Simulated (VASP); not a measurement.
# WS2 in VASP: single point with LDA

Aim: the single point of WS2 with LDA.

All numbers are computed with VASP 6.6.1; they aren't measurements. Logs are shortened: lines on timing, memory, paths and dates and some standing lists are left out, and cuts for length are marked.

## Step 1: The cell of the first run

The cell holds a sheet with vacuum, 3 atoms: a = 3.126 Å, b = 3.126 Å, c = 30.080 Å, α = 90.00°, β = 90.00°, γ = 120.00°.

## Step 2: Single point, LDA

File INCAR:

```
SYSTEM = WS2
PREC     = Accurate       ! precision mode
ENCUT    = 400            ! plane-wave cutoff, eV
EDIFF    = 1E-6           ! SCF threshold, eV
ISMEAR   = 0              ! smearing method
SIGMA    = 0.03           ! smearing width, eV
LREAL    = .False.        ! projectors in reciprocal space
LASPH    = .True.         ! aspherical terms in the spheres
NELM     = 120            ! most SCF steps
ALGO     = Normal         ! electronic algorithm
ISIF     = 2              ! what is computed and relaxed
LWAVE    = .False.        ! write WAVECAR
LCHARG   = .False.        ! write CHGCAR
LDIPOL   = .True.       
IDIPOL   = 3            
DIPOL    = 0.5 0.5 0.285
NBANDS   = 20             ! bands
GGA_COMPAT= .False.      
NELMDL   = -8
```

File KPOINTS:

```
regular mesh
0
Gamma
  12 12 1
  0 0 0
```

File POSCAR:

```
WS2
1.0
    3.1258071052      0.0000000000      0.0000000000
   -1.5629035526      2.7070283604      0.0000000000
    0.0000000000      0.0000000000     30.0800000023
S W
2 1
Direct
    0.6666666667      0.3333333333      0.2330324592
    0.6666666667      0.3333333333      0.3367813706
    0.3333333333      0.6666666667      0.2849069149
```

Potentials or basis: VASP PAW LDA potentials, release 64 (S, W_sv).

The run is started by

```bash
> cat potpaw_LDA.64/S/POTCAR potpaw_LDA.64/W_sv/POTCAR > POTCAR
> mpirun -np 1 vasp_std > vasp.out
```

OUTCAR:

```text
SYSTEM = WS2
   PREC = Accurate
   ENCUT = 400
   EDIFF = 1E-6
   ISMEAR = 0
   LREAL = .False.
   LASPH = .True.
   NELM = 120
   ISIF = 2
   NELMDL = -8

 ion  position               nearest neighbor table
   1  0.667  0.333  0.233-   3 2.39   3 2.39   3 2.39
   2  0.667  0.333  0.337-   3 2.39   3 2.39   3 2.39
   3  0.333  0.667  0.285-   1 2.39   2 2.39   1 2.39   2 2.39   1 2.39   2 2.39

  LATTYP: Found a hexagonal cell.
 ALAT       =     3.1258071052
 C/A-ratio  =     9.6231146037

  Lattice vectors:

 A1 = (   3.1258071052,   0.0000000000,   0.0000000000)
 A2 = (  -1.5629035526,   2.7070283604,   0.0000000000)
 A3 = (   0.0000000000,   0.0000000000,  30.0800000023)

Analysis of symmetry for initial positions (statically):
=====================================================================
 Subroutine PRICEL returns:
 Original cell was already a primitive cell.

 Routine SETGRP: Setting up the symmetry group for a
 hexagonal supercell.

 Subroutine GETGRP returns: Found 12 space group operations
 (whereof  6 operations were pure point group operations)
 out of a pool of 24 trial point group operations.

The static configuration has the point symmetry C_3v.
 The point group associated with its full space group is D_3h.

Analysis of symmetry for dynamics (positions and initial velocities):
=====================================================================
 Subroutine PRICEL returns:
 Original cell was already a primitive cell.

 Routine SETGRP: Setting up the symmetry group for a
 hexagonal supercell.

 Subroutine GETGRP returns: Found 12 space group operations
 (whereof  6 operations were pure point group operations)
 out of a pool of 24 trial point group operations.

The dynamic configuration has the point symmetry C_3v.
 The point group associated with its full space group is D_3h.

 Subroutine INISYM returns: Found 12 space group operations
 (whereof  6 operations are pure point group operations),
 and found     1 'primitive' translations

----------------------------------------------------------------------------------------

                                     Primitive cell

  volume of cell :     254.5264

  direct lattice vectors                    reciprocal lattice vectors
     3.125807105  0.000000000  0.000000000     0.319917374  0.184704382  0.000000000
    -1.562903553  2.707028360  0.000000000     0.000000000  0.369408764  0.000000000
     0.000000000  0.000000000 30.080000002     0.000000000  0.000000000  0.033244681
[... 85 lines left out ...]
   NFREE  =      0    steps in history (QN), initial steepest desc. (CG)
   ISIF   =      2    stress and relaxation
   ISYM   =      2    0-nonsym 1-usesym 2-fastsym
   POTIM  = 0.5000    time-step for ionic-motion
   TEBEG  =    0.0;   TEEND  =   0.0 temperature during run
   PSTRESS=    0.0 pullay stress
   NELECT =      26.0000    total number of electrons
   NUPDOWN=      -1.0000    fix difference up-down
   EMIN   =  10.00;   EMAX   =-10.00  energy-range for DOS
   EFERMI =   0.00;   METHOD = LEGACY
   ISMEAR =     0;   SIGMA  =   0.03  broadening in eV -4-tet -1-fermi 0-gaus
   EFERMI_NEDOS =   21; number of points for ismear=-14 and -15
   IALGO  =     38    algorithm
   IMIX   =      4    mixing-type and parameters
     AMIX     =   0.40;   BMIX     =  1.00
     AMIX_MAG =   1.60;   BMIX_MAG =  1.00
  volume/ion in A,a.u.               =      84.84       572.54
  Fermi-wavevector in a.u.,A,eV,Ry     =   0.765282  1.446174  7.968347  0.585657
  Thomas-Fermi vector in A             =   1.865369
   LORBIT       =      0    0 simple, 1 ext, 2 COOP (PROOUT), +10 PAW based schemes
   GGA     = CA    functional components
   LHFCALC =     F    Hartree Fock is set to
   AEXX    =    0.0000 exact exchange contribution
   IVDW    =     0    specifies the selected vdW correction
   LEPSILON=     F    determine dielectric tensor
   LRPA    =     F    only Hartree local field effects (RPA)
 non-spin polarized calculation
 Gauss-broadening in eV      SIGMA  =   0.03
  energy-cutoff  :      400.00
  volume of cell :      254.53
 maximum number of plane-waves:      4655
   NGX = 11   NGY = 11   NGZ = 99

 dipolmoment           0.000000      0.000000     -0.000022 electrons x Angstroem

 number of electron      26.0000003 magnetization

 dipolmoment           0.000000      0.000000      0.000011 electrons x Angstroem

 Free energy of the ion-electron system (eV)
  ---------------------------------------------------
  ext. energy  EPLUGINS =         0.00000000
  ---------------------------------------------------
  free energy    TOTEN  =       -26.15117569 eV

  energy without entropy =      -26.15117569  energy(sigma->0) =      -26.15117569

 E-fermi :  -3.1277     XC(G=0):  -2.6902

 val. band max:       -3.3023337858   @ k =   0.3333   0.3333   0.0000
 cond. band min:      -1.3054255435   @ k =   0.3333   0.3333   0.0000
 fundamental gap:      1.9969082423
 Fermi energy:        -3.1276743892

 k-point     1 :       0.0000    0.0000    0.0000
  band No.  band energies     occupation
      1     -76.7456      2.00000
      2     -41.3095      2.00000
      3     -41.0861      2.00000
      4     -41.0861      2.00000
      5     -18.2041      2.00000
      6     -16.4650      2.00000
[... 426 lines left out ...]
     19       3.9635      0.00000
     20       6.0099      0.00000

------------------------ aborting loop because EDIFF is reached ----------------------------------------

 vacuum level on the upper side and lower side of the slab       (xc-potential included)        -0.007        -0.008

  FORCE on cell =-STRESS in cart. coord.  units (eV):
  Direction    XX          YY          ZZ          XY          YZ          ZX
  --------------------------------------------------------------------------------------
  -------------------------------------------------------------------------------------
  Total        0.1209483      0.1209483      0.1250576      0.0000000      0.0000000     -0.0000000
  in kB        0.7613379      0.7613379      0.7872052      0.0000000      0.0000000     -0.0000000
  external PRESSURE =       0.7699603 kB  Pullay stress =       0.0000000 kB

 VOLUME and BASIS-vectors are now :
 -----------------------------------------------------------------------------
  energy-cutoff  :      400.00
  volume of cell :      254.53
      direct lattice vectors                 reciprocal lattice vectors
     3.125807105  0.000000000  0.000000000     0.319917374  0.184704382  0.000000000
    -1.562903553  2.707028360  0.000000000     0.000000000  0.369408764  0.000000000
     0.000000000  0.000000000 30.080000002     0.000000000  0.000000000  0.033244681

 POSITION                                       TOTAL-FORCE (eV/Angst)
 -----------------------------------------------------------------------------------
      1.56290      0.90234      7.00962         0.000000      0.000000     -0.049000
      1.56290      0.90234     10.13038        -0.000000      0.000000      0.049000
     -0.00000      1.80469      8.57000         0.000000     -0.000000      0.000000
 -----------------------------------------------------------------------------------
    total drift:                                0.000001     -0.000000      0.000366

  FREE ENERGIE OF THE ION-ELECTRON SYSTEM (eV)
  ---------------------------------------------------
  free  energy   TOTEN  =       -26.1511756933 eV

  energy  without entropy=      -26.1511756933  energy(sigma->0) =      -26.15117569

 vacuum level on the upper side and lower side of the slab         2.625         2.625
```

stdout:

```text
POSCAR found type information on POSCAR S W
 POSCAR found :  2 types and       3 ions
 scaLAPACK will be used
 LDA part: xc-table for (Slater(with rela. corr.)+CA(PZ))
 , standard interpolation
 POSCAR, INCAR and KPOINTS ok, starting setup
 FFT: planning ... GRIDC
 FFT: planning ... GRID_SOFT
 FFT: planning ... GRID
 WAVECAR not read
 entering main loop
```

Run time: 99 s. Hardware: 1 thread of AMD EPYC 7R43 (Zen 3), shared host; peak memory 0.19 GiB.

What came out:

* Free energy: -26.1512 eV
* Largest force: 0.049 eV/Å
* Band gap on the k mesh: 2.00 eV

Forces in eV/Å, atoms in the order of the input:
```
S    0.000  0.000 -0.049
S    0.000  0.000  0.049
W    0.000  0.000  0.000
```

Caveat: spin-orbit coupling is left out, which moves the levels of the heavy elements.
